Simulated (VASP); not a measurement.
A run of VASP 6.6.1:

INCAR

```
SYSTEM = AlFe
PREC = Accurate ; ENCUT = 520
EDIFF = 1E-6 ; ISMEAR = 0
SIGMA = 0.15 ; LREAL = .False.
LASPH = .True. ; NELM = 150
ALGO = Fast ; ISIF = 2
LWAVE = .False. ; LCHARG = .True.
ISPIN = 2 ; MAGMOM = 0 0.75
LORBIT = 11 ; LMAXMIX = 4
GGA = PS ; LELF = .True.
LVHAR = .True. ; NBANDS = 16
```

KPOINTS

```
Automatic mesh
0
Gamma
  18 18 18
  0 0 0
```

POSCAR

```
AlFe
1.0
    2.6745126889      0.0000000000      0.0000000000
    0.0000000000      2.6745126889      0.0000000000
    0.0000000000      0.0000000000      3.2193109237
Al Fe
1 1
Direct
    0.0000000000      0.0000000000      0.0000000000
    0.5000000000      0.5000000000      0.5000000000
```

Potentials or basis: VASP PAW PBE potentials, release 64 (Al, Fe).

Run with:

```sh
$ cat potpaw_PBE.64/Al/POTCAR potpaw_PBE.64/Fe/POTCAR > POTCAR
$ mpirun -np 1 vasp_std > vasp.out
```

Hardware: 1 thread of AMD EPYC 9R45 96-Core Processor (Zen 5), on a shared host.

How long does it take, and how much memory?

It took 2.5 min on 1 thread of AMD EPYC 9R45 96-Core Processor (Zen 5), with other jobs on the host, peak memory 0.36 GiB. Counts: scf iterations 17, k points 550.
